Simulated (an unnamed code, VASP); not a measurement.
**One calculation of Cu, two programs**

```
Cu
1.0
     0.00000    1.78179    1.78179
     1.78179    0.00000    1.78179
     1.78179    1.78179    0.00000
Cu
1
Direct
  0.00000 0.00000 0.00000
```

Alike in both runs: functional PBEsol; k mesh 26 × 26 × 26; occupations gaussian, width 0.1 eV; no spin polarisation.

The unnamed code relaxed the structure, and its values are those at the end. VASP's run is a single point on that final structure, the one shown.

```csv
,VASP,unnamed code
version,VASP 6.6.1,unnamed code
potentials or method,"VASP PAW PBE potentials, release 64 (Cu), cutoff 600 eV","scalar-relativistic, plane waves, PAW"
valence electrons in the cell,11,19
```

The unnamed code gave:

```
gap on the k mesh at the Fermi level (eV) : none
pressure (GPa)                            : 0.0
```

Question: Which values does VASP return?

Answer: gap on the k mesh at the Fermi level (eV): none; pressure (GPa): 0.8.

VASP's potentials were made for PBE, not for PBEsol. A gap of «none» marks a metal or a gap that the smearing closes. VASP's potentials hold 11 valence electrons a cell and the unnamed code's 19, so a difference there can come from the potentials and not from the codes.
